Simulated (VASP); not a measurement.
# FeO (I4/mmm) in VASP: notebook, part 2 of 3

VASP 6.6.1. Earlier steps stand in the parts before.

### Step 4. Single point, r2SCAN, collinear spin, ferromagnetic start (11.34 Å³/atom)

This run uses another cell than the first one, of 11.34 Å³/atom.

POSCAR reads:

```
FeO
1.0
   -1.6335251827      1.6335251827      2.1242534522
    1.6335251827     -1.6335251827      2.1242534522
    1.6335251827      1.6335251827     -2.1242534522
Fe O
1 1
Direct
    0.0000000000      0.0000000000      0.0000000000
    0.5000000000      0.5000000000      0.0000000000
```

INCAR.step1 reads:

```
SYSTEM = FeO
PREC     = Accurate       ! precision mode
ENCUT    = 660            ! plane-wave cutoff, eV
ISMEAR   = -1             ! smearing method
SIGMA    = 0.05           ! smearing width, eV
LREAL    = .FALSE.        ! projectors in reciprocal space
LASPH    = .TRUE.         ! aspherical terms in the spheres
NELM     = 200            ! most SCF steps
ISPIN    = 2              ! spin polarisation
MAGMOM   = 3 0            ! initial moments
LMAXMIX  = 4              ! l up to which the mixer works
NBANDS   = 18             ! bands
GGA      = PE             ! functional
ALGO     = Normal         ! electronic algorithm
EDIFF    = 1E-5           ! SCF threshold, eV
LWAVE    = .TRUE.         ! write WAVECAR
LCHARG   = .FALSE.        ! write CHGCAR
GGA_COMPAT= .FALSE.
```

INCAR.step2 reads:

```
SYSTEM = FeO
PREC     = Accurate       ! precision mode
ENCUT    = 660            ! plane-wave cutoff, eV
EDIFF    = 1E-6           ! SCF threshold, eV
ISMEAR   = -1             ! smearing method
SIGMA    = 0.05           ! smearing width, eV
LREAL    = .FALSE.        ! projectors in reciprocal space
LASPH    = .TRUE.         ! aspherical terms in the spheres
NELM     = 200            ! most SCF steps
ALGO     = Normal         ! electronic algorithm
ISIF     = 2              ! what is computed and relaxed
LWAVE    = .FALSE.        ! write WAVECAR
LCHARG   = .TRUE.         ! write CHGCAR
ISPIN    = 2              ! spin polarisation
MAGMOM   = 3 0            ! initial moments
LORBIT   = 11             ! projections on sites
LMAXMIX  = 4              ! l up to which the mixer works
METAGGA  = R2SCAN         ! meta-GGA
LMIXTAU  = .TRUE.       
LELF     = .TRUE.         ! ELF
LVHAR    = .TRUE.       
NBANDS   = 18             ! bands
ISTART   = 1            
GGA_COMPAT= .FALSE.
```

KPOINTS reads:

```
regular mesh
0
G
  12 12 12
  0 0 0
```

Potentials or basis: VASP PAW PBE potentials, release 64 (Fe, O).

Launch:

```bash
> cat potpaw_PBE.64/Fe/POTCAR potpaw_PBE.64/O/POTCAR > POTCAR
> cp INCAR.step1 INCAR
> mpirun -np 1 vasp_std > vasp.out
> cp INCAR.step2 INCAR
> mpirun -np 1 vasp_std > vasp.out
```

OUTCAR:

```text
SYSTEM = FeO
   PREC = Accurate
   ENCUT = 660
   EDIFF = 1E-6
   ISMEAR = -1
   LREAL = .FALSE.
   LASPH = .TRUE.
   NELM = 200
   ISIF = 2
   ISPIN = 2
   LORBIT = 11
   METAGGA = R2SCAN
   ISTART = 1

 ion  position               nearest neighbor table
   1  0.000  0.000  0.000-   2 2.12   2 2.12   2 2.31   2 2.31   2 2.31   2 2.31
   2  0.500  0.500  0.000-   1 2.12   1 2.12   1 2.31   1 2.31   1 2.31   1 2.31

  LATTYP: Found a body centered tetragonal cell.
 ALAT       =     3.2670503654
 C/A-ratio  =     1.3004105934

  Lattice vectors:

 A1 = (  -1.6335251827,   1.6335251827,   2.1242534522)
 A2 = (   1.6335251827,  -1.6335251827,   2.1242534522)
 A3 = (   1.6335251827,   1.6335251827,  -2.1242534522)

Analysis of symmetry for initial positions (statically):
=====================================================================
 Subroutine PRICEL returns:
 Original cell was already a primitive cell.

 Routine SETGRP: Setting up the symmetry group for a
 body centered tetragonal supercell.

 Subroutine GETGRP returns: Found 16 space group operations
 (whereof 16 operations were pure point group operations)
[... 696 lines left out ...]
  band No.  band energies     occupation
      1     -15.6204      1.00000
      2       1.4980      1.00000
      3       1.9046      1.00000
      4       1.9046      1.00000
      5       4.4293      1.00000
      6       4.9066      0.98870
[... 493 lines left out ...]
     17      30.2653      0.00000
     18      32.4681      0.00000

 [... further k-points ...]
[... 5 lines left out ...]
  --------------------------------------------------------------------------------------
  -------------------------------------------------------------------------------------
  Total       -2.5748697     -2.5748697     -3.2064132      0.0000000      0.0000000      0.0000000
  in kB     -181.9482372   -181.9482372   -226.5750493      0.0000000      0.0000000      0.0000000
  external PRESSURE =    -196.8238413 kB  Pullay stress =       0.0000000 kB

 VOLUME and BASIS-vectors are now :
 -----------------------------------------------------------------------------
  energy-cutoff  :      660.00
  volume of cell :       22.67
      direct lattice vectors                 reciprocal lattice vectors
    -1.633525183  1.633525183  2.124253452     0.000000000  0.306086496  0.235376809
     1.633525183 -1.633525183  2.124253452     0.306086496  0.000000000  0.235376809
     1.633525183  1.633525183 -2.124253452     0.306086496  0.306086496  0.000000000

 POSITION                                       TOTAL-FORCE (eV/Angst)
 -----------------------------------------------------------------------------------
      0.00000      0.00000      0.00000        -0.000000     -0.000000      0.000000
      0.00000      0.00000      2.12425         0.000000      0.000000     -0.000000
 -----------------------------------------------------------------------------------
    total drift:                                0.000000     -0.000000      0.000000

  FREE ENERGIE OF THE ION-ELECTRON SYSTEM (eV)
  ---------------------------------------------------
  free  energy   TOTEN  =       -22.5853500803 eV

  energy  without entropy=      -22.5679670931  energy(sigma->0) =      -22.57665859

 total charge

# of ion       s       p       d       tot
------------------------------------------
    1        0.254   0.293   6.012   6.558
    2        1.553   3.428   0.000   4.980
--------------------------------------------------
tot          1.806   3.721   6.012  11.539

 magnetization (x)

# of ion       s       p       d       tot
------------------------------------------
    1        0.032   0.016   3.632   3.680
    2        0.026   0.231   0.000   0.258
--------------------------------------------------
tot          0.058   0.247   3.632   3.938
```

OUTCAR.step1:

```text
SYSTEM = FeO
   PREC = Accurate
   ENCUT = 660
   ISMEAR = -1
   LREAL = .FALSE.
   LASPH = .TRUE.
[... 1251 lines left out ...]
      0.00000      0.00000      0.00000         0.000000     -0.000000     -0.000000
      0.00000      0.00000      2.12425        -0.000000      0.000000      0.000000
 -----------------------------------------------------------------------------------
    total drift:                                0.000000     -0.000000      0.000000

  FREE ENERGIE OF THE ION-ELECTRON SYSTEM (eV)
  ---------------------------------------------------
  free  energy   TOTEN  =       -14.7745177904 eV

  energy  without entropy=      -14.7594464520  energy(sigma->0) =      -14.76698212
```

OSZICAR.step1:

```text
N       E                     dE             d eps       ncg     rms          rms(c)
DAV:   1     0.841733181351E+02    0.84173E+02   -0.76372E+03 12264   0.105E+03
DAV:   2    -0.108770700805E+02   -0.95050E+02   -0.80150E+02 12004   0.225E+02
DAV:   3    -0.174249594835E+02   -0.65479E+01   -0.63157E+01 13764   0.624E+01
DAV:   4    -0.174826314260E+02   -0.57672E-01   -0.57626E-01 14122   0.559E+00
DAV:   5    -0.174830421416E+02   -0.41072E-03   -0.41070E-03 14128   0.495E-01    0.171E+01
DAV:   6    -0.159011019625E+02    0.15819E+01   -0.21179E+01 15648   0.593E+01    0.220E+01
DAV:   7    -0.148463201524E+02    0.10548E+01   -0.63642E+00 15358   0.417E+01    0.835E+00
DAV:   8    -0.148002866713E+02    0.46033E-01   -0.29641E-01 15338   0.603E+00    0.464E+00
DAV:   9    -0.147920097789E+02    0.82769E-02   -0.19640E-01 18338   0.702E+00    0.164E+00
DAV:  10    -0.147744851778E+02    0.17525E-01   -0.56094E-02 17400   0.451E+00    0.274E-01
DAV:  11    -0.147744840720E+02    0.11058E-05   -0.75596E-03 15726   0.903E-01    0.106E-01
DAV:  12    -0.147744999847E+02   -0.15913E-04   -0.21780E-04 14080   0.143E-01    0.754E-02
DAV:  13    -0.147745123730E+02   -0.12388E-04   -0.97166E-05 15582   0.128E-01    0.354E-02
DAV:  14    -0.147745177904E+02   -0.54174E-05   -0.14855E-05  9150   0.300E-02
   1 F= -.14774518E+02 E0= -.14766982E+02  d E =-.150713E-01  mag=     4.0011
```

Run time: 27 min. Hardware: 1 thread of Oxide Virtual Turin-like, shared host; peak memory 0.26 GiB.

What came out:

```yaml
Free_energy: -22.5854 eV
Pressure: -19.7 GPa
Band_gap_on_the_k_mesh: zero (filled and empty bands overlap)
Net_moment: 4.00 μB per cell
Site_moments: Fe +3.68; O +0.26 μB
Valence_electrons_inside_the_program's_atomic_spheres: Fe 6.56; O 4.98
```

Caveat: the cell stands under tension; the PAW data sets were made with another functional, which shifts forces and pressure a little; a cell with one magnetic atom can't hold antiferromagnetic order, which such compounds often take; semilocal functionals often make such compounds metallic where correlation or magnetic order opens a gap, which also shifts bond lengths.

### Step 5. Single point, PBEsol-based global hybrid with 25 % exact exchange, collinear spin, ferromagnetic start

POSCAR reads:

```
FeO
1.0
   -1.6021034130      1.6021034130      2.0833922500
    1.6021034130     -1.6021034130      2.0833922500
    1.6021034130      1.6021034130     -2.0833922500
Fe O
1 1
Direct
    0.0000000000      0.0000000000      0.0000000000
    0.5000000000      0.5000000000      0.0000000000
```

INCAR.step1 reads:

```
SYSTEM = FeO
PREC = Accurate
ENCUT = 520
EDIFF = 1E-5
ISMEAR = -1
SIGMA = 0.05
LREAL = .FALSE.
LASPH = .TRUE.
NELM = 150
ALGO = Normal
ISIF = 2
LWAVE = .TRUE.
LCHARG = .FALSE.
ISPIN = 2
MAGMOM = 3 0
LORBIT = 11
LMAXMIX = 4
GGA = PE
NBANDS = 18
KPAR = 4
```

INCAR.step2 reads:

```
SYSTEM = FeO
PREC = Accurate
ENCUT = 520
EDIFF = 1E-6
ISMEAR = -1
SIGMA = 0.05
LREAL = .FALSE.
LASPH = .TRUE.
NELM = 150
ALGO = Normal
ISIF = 2
LWAVE = .FALSE.
LCHARG = .FALSE.
ISPIN = 2
MAGMOM = 3 0
LORBIT = 11
LMAXMIX = 4
GGA = PS
LHFCALC = .TRUE.
AEXX = 0.25
PRECFOCK = Normal
ISTART = 1
NBANDS = 18
KPAR = 4
```

KPOINTS reads:

```
Automatic mesh
0
G
  6 6 6
  0 0 0
```

Potentials or basis: VASP PAW PBE potentials, release 64 (Fe, O).

Launch:

```bash
> cat potpaw_PBE.64/Fe/POTCAR potpaw_PBE.64/O/POTCAR > POTCAR
> cp INCAR.step1 INCAR
> mpirun -np 4 vasp_std > vasp.out
> cp INCAR.step2 INCAR
> mpirun -np 4 vasp_std > vasp.out
```

OUTCAR:

```text
SYSTEM = FeO
   PREC = Accurate
   ENCUT = 520
   EDIFF = 1E-6
   ISMEAR = -1
   LREAL = .FALSE.
   LASPH = .TRUE.
   NELM = 150
   ISIF = 2
   ISPIN = 2
   LORBIT = 11
   GGA = PS
   LHFCALC = .TRUE.
   AEXX = 0.25
   PRECFOCK = Normal
   ISTART = 1

 ion  position               nearest neighbor table
   1  0.000  0.000  0.000-   2 2.08   2 2.08   2 2.27   2 2.27   2 2.27   2 2.27
   2  0.500  0.500  0.000-   1 2.08   1 2.08   1 2.27   1 2.27   1 2.27   1 2.27

  LATTYP: Found a body centered tetragonal cell.
 ALAT       =     3.2042068260
 C/A-ratio  =     1.3004105934

  Lattice vectors:

 A1 = (  -1.6021034130,   1.6021034130,   2.0833922500)
 A2 = (   1.6021034130,  -1.6021034130,   2.0833922500)
 A3 = (   1.6021034130,   1.6021034130,  -2.0833922500)

Analysis of symmetry for initial positions (statically):
=====================================================================
 Subroutine PRICEL returns:
 Original cell was already a primitive cell.

 Routine SETGRP: Setting up the symmetry group for a
 body centered tetragonal supercell.

 Subroutine GETGRP returns: Found 16 space group operations
 (whereof 16 operations were pure point group operations)
 out of a pool of 16 trial point group operations.

The static configuration has the point symmetry D_4h.

Analysis of symmetry for dynamics (positions and initial velocities):
=====================================================================
 Subroutine PRICEL returns:
 Original cell was already a primitive cell.

 Routine SETGRP: Setting up the symmetry group for a
 body centered tetragonal supercell.

 Subroutine GETGRP returns: Found 16 space group operations
 (whereof 16 operations were pure point group operations)
 out of a pool of 16 trial point group operations.

The dynamic configuration has the point symmetry D_4h.

Analysis of structural, dynamic, and magnetic symmetry:
=====================================================================
 Subroutine PRICEL returns:
 Original cell was already a primitive cell.

 Routine SETGRP: Setting up the symmetry group for a
 body centered tetragonal supercell.

 Subroutine GETGRP returns: Found 16 space group operations
 (whereof 16 operations were pure point group operations)
 out of a pool of 16 trial point group operations.

The overall configuration has the point symmetry D_4h.

 Subroutine INISYM returns: Found 16 space group operations
 (whereof 16 operations are pure point group operations),
 and found     1 'primitive' translations

----------------------------------------------------------------------------------------

                                     Primitive cell

  volume of cell :      21.3901

  direct lattice vectors                    reciprocal lattice vectors
    -1.602103413  1.602103413  2.083392250     0.000000000  0.312089717  0.239993213
     1.602103413 -1.602103413  2.083392250     0.312089717  0.000000000  0.239993213
     1.602103413  1.602103413 -2.083392250     0.312089717  0.312089717  0.000000000

  length of vectors
     3.077985373  3.077985373  3.077985373     0.393696245  0.393696245  0.441361510

  position of ions in fractional coordinates (direct lattice)
     0.000000000  0.000000000  0.000000000
     0.500000000  0.500000000  0.000000000

  ion indices of the primitive-cell ions
   primitive index   ion index
                 1           1
                 2           2

[... 70 lines left out ...]
   NELM   =    150;   NELMIN=  2; NELMDL=  0     # of ELM steps
   EDIFF  = 0.1E-05   stopping-criterion for ELM
   LREAL  =      F    real-space projection
   EDIFFG = 0.1E-04   stopping-criterion for IOM
   NSW    =      0    number of steps for IOM
   IBRION =     -1    ionic relax: 0-MD 1-quasi-New 2-CG
   NFREE  =      0    steps in history (QN), initial steepest desc. (CG)
   ISIF   =      2    stress and relaxation
   ISYM   =      3    0-nonsym 1-usesym 2-fastsym
   POTIM  = 0.5000    time-step for ionic-motion
   TEBEG  =    0.0;   TEEND  =   0.0 temperature during run
   PSTRESS=    0.0 pullay stress
   NELECT =      14.0000    total number of electrons
   NUPDOWN=      -1.0000    fix difference up-down
   EMIN   =  10.00;   EMAX   =-10.00  energy-range for DOS
   EFERMI =   0.00;   METHOD = LEGACY
   ISMEAR =    -1;   SIGMA  =   0.05  broadening in eV -4-tet -1-fermi 0-gaus
   EFERMI_NEDOS =   21; number of points for ismear=-14 and -15
   IALGO  =     38    algorithm
   IMIX   =      1    mixing-type and parameters
     AMIX     =   0.40;   BMIX     =  1.00
     AMIX_MAG =   1.60;   BMIX_MAG =  1.00
  volume/ion in A,a.u.               =      10.70        72.17
  Fermi-wavevector in a.u.,A,eV,Ry     =   1.421391  2.686039 27.488551  2.020352
  Thomas-Fermi vector in A             =   2.542205
   LORBIT       =     11    0 simple, 1 ext, 2 COOP (PROOUT), +10 PAW based schemes
   GGA     = PS    functional components
   LHFCALC =     T    Hartree Fock is set to
   PRECFOCK=normal    Normal, Fast or Accurate (Low or Medium for compatibility)
   ENCUT4O =  -1.0   cutoff for four orbital integrals eV
   NKREDX  =     1    reduce k-point grid by
   NKREDY  =     1    reduce k-point grid by
   NKREDZ  =     1    reduce k-point grid by
   AEXX    =    0.2500 exact exchange contribution
   HFSCREEN=    0.0000 screening length (either q_TF or 0.3 A-1)
   HFSCREENC=   0.0000 screening length for correlation (either q_TF or 0.3 A-1)
   ENCUTFOCK=  -1.0 apply spherical cutoff to Coloumb kernel
   IVDW    =     0    specifies the selected vdW correction
   LEPSILON=     F    determine dielectric tensor
   LRPA    =     F    only Hartree local field effects (RPA)
 spin polarized calculation
  energy-cutoff  :      520.00
  volume of cell :       21.39
 maximum number of plane-waves:       588
  NGX = 18; NGY = 18; NGZ = 18

 number of electron      14.0000002 magnetization       4.0000102

 Free energy of the ion-electron system (eV)
  ---------------------------------------------------
  ext. energy  EPLUGINS =         0.00000000
  ---------------------------------------------------
  free energy    TOTEN  =       -23.71798336 eV

  energy without entropy =      -23.71798336  energy(sigma->0) =      -23.71798336

 E-fermi :   4.8507     XC(G=0):  -9.3915

 val. band max:        3.8421070227   @ k =  -0.3333   0.3333   0.0000
 cond. band min:       5.7186615212   @ k =   0.5000   0.5000   0.0000
 fundamental gap:      1.8765544985
 Fermi energy:         4.8507355631

 spin component 1

 k-point     1 :       0.0000    0.0000    0.0000
  band No.  band energies     occupation
      1     -17.8252      1.00000
      2      -1.5620      1.00000
      3      -1.5620      1.00000
      4      -1.3441      1.00000
      5      -0.6696      1.00000
      6       0.0597      1.00000
[... 493 lines left out ...]
     17      33.1867      0.00000
     18      34.1674      0.00000

 [... further k-points ...]

 spin component 2

 k-point     1 :       0.0000    0.0000    0.0000
  band No.  band energies     occupation
      1     -17.2399      1.00000
      2       0.7477      1.00000
      3       1.2141      1.00000
      4       1.2141      1.00000
      5       2.8184      1.00000
      6       6.4106      0.00000
[... 493 lines left out ...]
     17      33.9259      0.00000
     18      35.2163      0.00000

 [... further k-points ...]
[... 5 lines left out ...]
  --------------------------------------------------------------------------------------
  -------------------------------------------------------------------------------------
  Total       -1.0236164     -1.0236164     -1.8634270      0.0000000      0.0000000     -0.0000000
  in kB      -76.6718073    -76.6718073   -139.5760268      0.0000000      0.0000000     -0.0000000
  external PRESSURE =     -97.6398805 kB  Pullay stress =       0.0000000 kB

 VOLUME and BASIS-vectors are now :
 -----------------------------------------------------------------------------
  energy-cutoff  :      520.00
  volume of cell :       21.39
      direct lattice vectors                 reciprocal lattice vectors
    -1.602103413  1.602103413  2.083392250     0.000000000  0.312089717  0.239993213
     1.602103413 -1.602103413  2.083392250     0.312089717  0.000000000  0.239993213
     1.602103413  1.602103413 -2.083392250     0.312089717  0.312089717  0.000000000

 POSITION                                       TOTAL-FORCE (eV/Angst)
 -----------------------------------------------------------------------------------
      0.00000      0.00000      0.00000        -0.000000      0.000000      0.000000
      0.00000      0.00000      2.08339         0.000000     -0.000000      0.000000
 -----------------------------------------------------------------------------------
    total drift:                               -0.000000     -0.000000     -0.000000

  FREE ENERGIE OF THE ION-ELECTRON SYSTEM (eV)
  ---------------------------------------------------
  free  energy   TOTEN  =       -23.7179833595 eV

  energy  without entropy=      -23.7179833591  energy(sigma->0) =      -23.71798336

 total charge

# of ion       s       p       d       tot
------------------------------------------
    1        0.273   0.337   6.043   6.654
    2        1.549   3.464   0.000   5.013
--------------------------------------------------
tot          1.823   3.801   6.043  11.667

 magnetization (x)

# of ion       s       p       d       tot
------------------------------------------
    1        0.024   0.015   3.641   3.680
    2        0.024   0.187   0.000   0.211
--------------------------------------------------
tot          0.048   0.202   3.641   3.891
```

It took 64 min on 4 MPI ranks of Oxide Virtual Turin-like, shared host; peak memory 0.13 GiB.

Results:

* Free energy: -23.7180 eV
* Pressure: -9.8 GPa
* Band gap on the k mesh: 1.88 eV (least direct gap 1.90 eV)
* Net moment: 4.00 μB per cell
* Site moments: Fe +3.68; O +0.21 μB
* Valence electrons inside the program's atomic spheres: Fe 6.65; O 5.01

Stress tensor (GPa, compression positive):
```
 -7.67   0.00   0.00
  0.00  -7.67   0.00
  0.00   0.00 -13.96
```

Caveat: the stress differs along the axes, from -14 to -8 GPa; the PAW data sets were made with another functional, which shifts forces and pressure a little; a cell with one magnetic atom can't hold antiferromagnetic order, which such compounds often take. A k mesh can miss the band edges.

[end of part 2 of 3]
